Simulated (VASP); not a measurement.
# Cu (Im-3m) in VASP: a series of runs

Runs on Cu. Level: PBEsol. Tasks: single point, relaxation of cell and atoms.

All numbers are computed with VASP 6.6.1; they aren't measurements. Logs are shortened: lines on timing, memory, paths and dates and some standing lists are left out, and cuts for length are marked.

## Step 1: The cell of the first run

It takes space group Im-3m (No. 229, cubic). Conventional cell: a = 2.832 Å, b = 2.832 Å, c = 2.832 Å, α = 90.00°, β = 90.00°, γ = 90.00°. Cu (site symmetry m-3m) has 14 Cu at 2.45 to 2.83 Å within 3.2 Å.

## Step 2: Single point, PBEsol

Contents of INCAR:

```
SYSTEM = Cu
PREC     = Accurate       ! precision mode
ENCUT    = 520            ! plane-wave cutoff, eV
EDIFF    = 1E-7           ! SCF threshold, eV
ISMEAR   = 0              ! smearing method
SIGMA    = 0.1            ! smearing width, eV
LREAL    = .FALSE.        ! projectors in reciprocal space
LASPH    = .TRUE.         ! aspherical terms in the spheres
NELM     = 100            ! most SCF steps
ALGO     = Fast           ! electronic algorithm
ISIF     = 2              ! what is computed and relaxed
LWAVE    = .FALSE.        ! write WAVECAR
LCHARG   = .FALSE.        ! write CHGCAR
GGA      = PS             ! functional
NBANDS   = 12             ! bands
```

Contents of KPOINTS:

```
Automatic mesh
0
G
  20 20 20
  0 0 0
```

Contents of POSCAR:

```
Cu
1.0
   -1.4157892362      1.4157892362      1.4157892362
    1.4157892362     -1.4157892362      1.4157892362
    1.4157892362      1.4157892362     -1.4157892362
Cu
1
Direct
    0.0000000000      0.0000000000      0.0000000000
```

Potentials or basis: VASP PAW PBE potentials, release 64 (Cu).

On the command line:

```bash
cat potpaw_PBE.64/Cu/POTCAR > POTCAR
mpirun -np 1 vasp_std > vasp.out
```

OUTCAR:

```text
SYSTEM = Cu
   PREC = Accurate
   ENCUT = 520
   EDIFF = 1E-7
   ISMEAR = 0
   LREAL = .FALSE.
   LASPH = .TRUE.
   NELM = 100
   ISIF = 2
   GGA = PS

 ion  position               nearest neighbor table
   1  0.000  0.000  0.000-

  LATTYP: Found a body centered cubic cell.
 ALAT       =     2.8315784724

  Lattice vectors:

 A1 = (  -1.4157892362,   1.4157892362,   1.4157892362)
 A2 = (   1.4157892362,  -1.4157892362,   1.4157892362)
 A3 = (   1.4157892362,   1.4157892362,  -1.4157892362)

Analysis of symmetry for initial positions (statically):
=====================================================================
 Subroutine PRICEL returns:
 Original cell was already a primitive cell.

 Routine SETGRP: Setting up the symmetry group for a
 body centered cubic supercell.

 Subroutine GETGRP returns: Found 48 space group operations
 (whereof 48 operations were pure point group operations)
 out of a pool of 48 trial point group operations.

The static configuration has the point symmetry O_h .

Analysis of symmetry for dynamics (positions and initial velocities):
=====================================================================
 Subroutine PRICEL returns:
 Original cell was already a primitive cell.

 Routine SETGRP: Setting up the symmetry group for a
 body centered cubic supercell.

 Subroutine GETGRP returns: Found 48 space group operations
 (whereof 48 operations were pure point group operations)
 out of a pool of 48 trial point group operations.

The dynamic configuration has the point symmetry O_h .

 Subroutine INISYM returns: Found 48 space group operations
 (whereof 48 operations are pure point group operations),
 and found     1 'primitive' translations

----------------------------------------------------------------------------------------

                                     Primitive cell

  volume of cell :      11.3516

  direct lattice vectors                    reciprocal lattice vectors
    -1.415789236  1.415789236  1.415789236     0.000000000  0.353159911  0.353159911
     1.415789236 -1.415789236  1.415789236     0.353159911  0.000000000  0.353159911
     1.415789236  1.415789236 -1.415789236     0.353159911  0.353159911  0.000000000

  length of vectors
     2.452218890  2.452218890  2.452218890     0.499443535  0.499443535  0.499443535

  position of ions in fractional coordinates (direct lattice)
     0.000000000  0.000000000  0.000000000

  ion indices of the primitive-cell ions
   primitive index   ion index
                 1           1

----------------------------------------------------------------------------------------

 KPOINTS: Automatic mesh

Automatic generation of k-mesh.
 Grid dimensions read from file:
 generate k-points for:   20   20   20

 Generating k-lattice:

  Cartesian coordinates                     Fractional coordinates (reciprocal lattice)
     0.000000000  0.017657996  0.017657996     0.050000000  0.000000000  0.000000000
     0.017657996  0.000000000  0.017657996     0.000000000  0.050000000  0.000000000
     0.017657996  0.017657996  0.000000000     0.000000000  0.000000000  0.050000000

  Length of vectors
     0.024972177  0.024972177  0.024972177

  Shift w.r.t. Gamma in fractional coordinates (k-lattice)
     0.000000000  0.000000000  0.000000000

 Subroutine IBZKPT returns following result:
 ===========================================

 Found    256 irreducible k-points:

 Following reciprocal coordinates:
            Coordinates               Weight
  0.000000  0.000000  0.000000      1.000000
  0.050000  0.000000  0.000000     12.000000
  0.100000  0.000000  0.000000     12.000000
  0.150000  0.000000  0.000000     12.000000
  0.200000  0.000000  0.000000     12.000000
  0.250000  0.000000  0.000000     12.000000
[... 16 lines left out ...]
  0.200000  0.100000  0.000000     48.000000
  0.250000  0.100000  0.000000     48.000000
 [... further k-points ...]
   k-points           NKPTS =    256   k-points in BZ     NKDIM =    256   number of bands    NBANDS=     12
   number of dos      NEDOS =    301   number of ions     NIONS =      1
   total plane-waves  NPLWV =   5832
   dimension x,y,z NGX =    18 NGY =   18 NGZ =   18
   dimension x,y,z NGXF=    36 NGYF=   36 NGZF=   36
   ions per type =               1
   NGX,Y,Z   is equivalent  to a cutoff of  12.20, 12.20, 12.20 a.u.
   NGXF,Y,Z  is equivalent  to a cutoff of  24.41, 24.41, 24.41 a.u.
 SYSTEM =  Cu
   PREC   = accura    normal or accurate (medium, high low for compatibility)
   ISTART =      0    job   : 0-new  1-cont  2-samecut
   ICHARG =      2    charge: 1-file 2-atom 10-const
   ISPIN  =      1    spin polarized calculation?
   LNONCOLLINEAR =      F non collinear calculations
   LSORBIT =      F    spin-orbit coupling
   LASPH  =      T    aspherical Exc in radial PAW
   ENCUT  =  520.0 eV  38.22 Ry    6.18 a.u.   4.56  4.56  4.56*2*pi/ulx,y,z
   NELM   =    100;   NELMIN=  2; NELMDL= -5     # of ELM steps
   EDIFF  = 0.1E-06   stopping-criterion for ELM
   LREAL  =      F    real-space projection
   EDIFFG = 0.1E-05   stopping-criterion for IOM
   NSW    =      0    number of steps for IOM
   IBRION =     -1    ionic relax: 0-MD 1-quasi-New 2-CG
   NFREE  =      0    steps in history (QN), initial steepest desc. (CG)
   ISIF   =      2    stress and relaxation
   ISYM   =      2    0-nonsym 1-usesym 2-fastsym
   POTIM  = 0.5000    time-step for ionic-motion
   TEBEG  =    0.0;   TEEND  =   0.0 temperature during run
   PSTRESS=    0.0 pullay stress
   NELECT =      11.0000    total number of electrons
   NUPDOWN=      -1.0000    fix difference up-down
   EMIN   =  10.00;   EMAX   =-10.00  energy-range for DOS
   EFERMI =   0.00;   METHOD = LEGACY
   ISMEAR =     0;   SIGMA  =   0.10  broadening in eV -4-tet -1-fermi 0-gaus
   EFERMI_NEDOS =   21; number of points for ismear=-14 and -15
   IALGO  =     68    algorithm
   IMIX   =      4    mixing-type and parameters
     AMIX     =   0.40;   BMIX     =  1.00
     AMIX_MAG =   1.60;   BMIX_MAG =  1.00
  volume/ion in A,a.u.               =      11.35        76.60
  Fermi-wavevector in a.u.,A,eV,Ry     =   1.620020  3.061394 35.708025  2.624466
  Thomas-Fermi vector in A             =   2.714027
   LORBIT       =      0    0 simple, 1 ext, 2 COOP (PROOUT), +10 PAW based schemes
   GGA     = PS    functional components
   LHFCALC =     F    Hartree Fock is set to
   AEXX    =    0.0000 exact exchange contribution
   IVDW    =     0    specifies the selected vdW correction
   LEPSILON=     F    determine dielectric tensor
   LRPA    =     F    only Hartree local field effects (RPA)
 non-spin polarized calculation
 RMM-DIIS sequential band-by-band and
 Gauss-broadening in eV      SIGMA  =   0.10
  energy-cutoff  :      520.00
  volume of cell :       11.35
 maximum number of plane-waves:       321
   NGX =  9   NGY =  9   NGZ =  9

 number of electron      10.9999994 magnetization

 Free energy of the ion-electron system (eV)
  ---------------------------------------------------
  ext. energy  EPLUGINS =         0.00000000
  ---------------------------------------------------
  free energy    TOTEN  =        -4.26808265 eV

  energy without entropy =       -4.26529057  energy(sigma->0) =       -4.26668661

 E-fermi :   7.8985     XC(G=0): -13.1427

 val. band max:        7.8945925527   @ k =  -0.3000   0.4500   0.1000
 cond. band min:       7.9156351885   @ k =   0.2000   0.1500   0.1500
 fundamental gap:      0.0210426358
 Fermi energy:         7.8985141891

 k-point     1 :       0.0000    0.0000    0.0000
  band No.  band energies     occupation
      1      -1.7899      2.00000
      2       4.6630      2.00000
      3       4.6630      2.00000
      4       4.6630      2.00000
      5       5.7466      2.00000
      6       5.7466      2.00000
      7      33.3301      0.00000
      8      33.3301      0.00000
      9      33.3301      0.00000
     10      37.2366      0.00000
     11      37.4448      0.00000
     12      37.4597      0.00000

 k-point     2 :       0.0500    0.0000    0.0000
  band No.  band energies     occupation
      1      -1.6905      2.00000
      2       4.6436      2.00000
      3       4.6622      2.00000
      4       4.7024      2.00000
      5       5.7272      2.00000
      6       5.7480      2.00000
      7      32.2346      0.00000
      8      33.0762      0.00000
      9      33.0880      0.00000
     10      35.8312      0.00000
     11      35.9155      0.00000
     12      36.0675      0.00000

 k-point     3 :       0.1000    0.0000    0.0000
  band No.  band energies     occupation
      1      -1.3954      2.00000
      2       4.5877      2.00000
      3       4.6563      2.00000
      4       4.8180      2.00000
      5       5.6777      2.00000
      6       5.7526      2.00000
      7      29.8523      0.00000
      8      32.1948      0.00000
      9      32.5344      0.00000
     10      34.0700      0.00000
     11      34.9361      0.00000
     12      35.6939      0.00000

 k-point     4 :       0.1500    0.0000    0.0000
  band No.  band energies     occupation
      1      -0.9139      2.00000
      2       4.5012      2.00000
      3       4.6374      2.00000
      4       5.0023      2.00000
      5       5.6208      2.00000
      6       5.7610      2.00000
      7      27.1484      0.00000
      8      30.9453      0.00000
      9      31.9072      0.00000
     10      32.3964      0.00000
     11      34.2374      0.00000
     12      36.0442      0.00000

 k-point     5 :       0.2000    0.0000    0.0000
  band No.  band energies     occupation
      1      -0.2659      2.00000
      2       4.3935      2.00000
      3       4.6051      2.00000
      4       5.2425      2.00000
      5       5.5835      2.00000
      6       5.7735      2.00000
      7      24.4228      0.00000
      8      29.6772      0.00000
      9      30.8491      0.00000
     10      31.3219      0.00000
     11      33.7174      0.00000
     12      36.7985      0.00000
[... 228 lines left out ...]
      1      -0.6306      2.00000
      2       4.4972      2.00000
      3       4.5528      2.00000
      4       5.1389      2.00000
      5       5.5760      2.00000
      6       5.7844      2.00000
      7      26.9891      0.00000
      8      27.8444      0.00000
      9      31.0330      0.00000
     10      33.1122      0.00000
     11      35.2891      0.00000
     12      36.5830      0.00000

 k-point    22 :       0.1500    0.1000    0.0000
  band No.  band energies     occupation
      1       0.0066      2.00000
      2       4.4025      2.00000
      3       4.4923      2.00000
      4       5.3970      2.00000
      5       5.5350      2.00000
      6       5.8118      2.00000
      7      24.5965      0.00000
      8      26.3855      0.00000
      9      29.7373      0.00000
     10      32.8382      0.00000
     11      35.5098      0.00000
     12      36.7713      0.00000

 k-point    23 :       0.2000    0.1000    0.0000
  band No.  band energies     occupation
      1       0.7663      2.00000
      2       4.2867      2.00000
      3       4.4515      2.00000
      4       5.5277      2.00000
      5       5.6970      2.00000
      6       5.8511      2.00000
      7      21.9879      0.00000
      8      25.3341      0.00000
      9      28.5743      0.00000
     10      32.4198      0.00000
     11      35.7988      0.00000
     12      36.8684      0.00000

 k-point    24 :       0.2500    0.1000    0.0000
  band No.  band energies     occupation
      1       1.5622      2.00000
      2       4.1713      2.00000
      3       4.4841      2.00000
      4       5.5578      2.00000
      5       5.8473      2.00000
      6       6.0860      2.00000
      7      19.4699      0.00000
      8      24.4561      0.00000
      9      27.5669      0.00000
     10      32.0255      0.00000
     11      35.7089      0.00000
     12      37.5355      0.00000

 [... further k-points ...]
[... 5 lines left out ...]
  --------------------------------------------------------------------------------------
  -------------------------------------------------------------------------------------
  Total        0.0519755      0.0519755      0.0519755      0.0000000     -0.0000000      0.0000000
  in kB        7.3358969      7.3358969      7.3358969      0.0000000     -0.0000000      0.0000000
  external PRESSURE =       7.3358969 kB  Pullay stress =       0.0000000 kB

 VOLUME and BASIS-vectors are now :
 -----------------------------------------------------------------------------
  energy-cutoff  :      520.00
  volume of cell :       11.35
      direct lattice vectors                 reciprocal lattice vectors
    -1.415789236  1.415789236  1.415789236     0.000000000  0.353159911  0.353159911
     1.415789236 -1.415789236  1.415789236     0.353159911  0.000000000  0.353159911
     1.415789236  1.415789236 -1.415789236     0.353159911  0.353159911  0.000000000

 POSITION                                       TOTAL-FORCE (eV/Angst)
 -----------------------------------------------------------------------------------
      0.00000      0.00000      0.00000         0.000000     -0.000000     -0.000000
 -----------------------------------------------------------------------------------
    total drift:                                0.000000     -0.000000      0.000000

  FREE ENERGIE OF THE ION-ELECTRON SYSTEM (eV)
  ---------------------------------------------------
  free  energy   TOTEN  =        -4.2680826460 eV

  energy  without entropy=       -4.2652905669  energy(sigma->0) =       -4.26668661
```

Wall time 58 s (1 thread of AMD EPYC 7R43 (Zen 3), shared host); peak memory 0.11 GiB.

What came out:

| Item | Value |
| --- | --- |
| Free energy | -4.2681 eV |
| Pressure | 0.7 GPa |

Levels at points of the mesh, in eV from the Fermi level:
```csv
k point,band 3,band 4,band 5,band 6,band 7,band 8
"(0.00, 0.00, 0.00)",-3.24,-3.24,-2.15,-2.15,25.43,25.43
"(0.50, 0.00, 0.00)",-2.20,-2.03,-1.38,-0.73,4.55,17.80
"(0.50, 0.50, 0.50)",-1.56,-1.56,-1.56,8.33,8.33,8.33
```

Caveat: the PAW data sets were made with another functional, which shifts forces and pressure a little.

## Step 3: Relaxation of cell and atoms, PBEsol

This run uses another cell than the first one, of 11.32 Å³/atom, 0.997 times its volume.

Contents of INCAR:

```
SYSTEM = Cu
PREC = Accurate
ENCUT = 600
EDIFF = 1E-6
ISMEAR = 0
SIGMA = 0.1
LREAL = .FALSE.
LASPH = .TRUE.
NELM = 100
ALGO = Normal
ISIF = 3
LWAVE = .FALSE.
LCHARG = .FALSE.
GGA = PS
IBRION = 2
NSW = 80
EDIFFG = -0.01
```

Contents of KPOINTS:

```
regular mesh
0
G
  20 20 20
  0 0 0
```

Contents of POSCAR:

```
Cu
1.0
   -1.4145179134      1.4145179134      1.4145179134
    1.4145179134     -1.4145179134      1.4145179134
    1.4145179134      1.4145179134     -1.4145179134
Cu
1
Direct
    0.0000000000      0.0000000000      0.0000000000
```

Potentials or basis: VASP PAW PBE potentials, release 64 (Cu).

On the command line:

```bash
cat potpaw_PBE.64/Cu/POTCAR > POTCAR
mpirun -np 1 vasp_std > vasp.out
```

Run time: 77 s. Hardware: 1 thread of AMD EPYC 7R43 (Zen 3), shared host; peak memory 0.11 GiB.

The run converged. Its results:

```yaml
Free_energy: -4.2684 eV
Relaxed_volume: 11.41 Å³/atom
Relaxed_cell: a = 2.456 Å, b = 2.456 Å, c = 2.456 Å, α = 109.47°, β = 109.47°, γ = 109.47°
Space_group_after_relaxing_to_0.05_Å: Im-3m (No. 229)
Energy_gained_by_relaxing: 0.3 meV/atom
Ionic_steps: 3
Pressure_after_relaxing: 0.0 GPa
```

The path:
```
step  energy change (eV)  largest force (eV/Å)  pressure (GPa)  volume (Å³)
   1              0.0000                0.0000            1.30        11.32
   2             -0.0002                0.0000           -0.91        11.47
   3             -0.0003                0.0000           -0.03        11.41
```

Final structure:
```yaml
crystal:
  lattice:
    - [-1.41813, 1.41813, 1.41813]
    - [1.41813, -1.41813, 1.41813]
    - [1.41813, 1.41813, -1.41813]
  atoms:
    - { symbol: Cu, position: [0.00000, 0.00000, 0.00000] }
```

Levels at points of the mesh, in eV from the Fermi level:
```
           k point  band 1  band 2  band 3  band 4  band 5  band 6  band 7  band 8  band 9
(0.00, 0.00, 0.00)   -9.65   -3.22   -3.22   -3.22   -2.14   -2.14   25.38   25.38   25.38
(0.50, 0.00, 0.00)   -5.24   -3.97   -2.19   -2.03   -1.37   -0.71    4.52   17.76   17.93
(0.50, 0.50, 0.50)   -4.83   -4.83   -1.55   -1.55   -1.55    8.31    8.31    8.31   13.85
```

Caveat: the PAW data sets were made with another functional, which shifts forces and pressure a little.
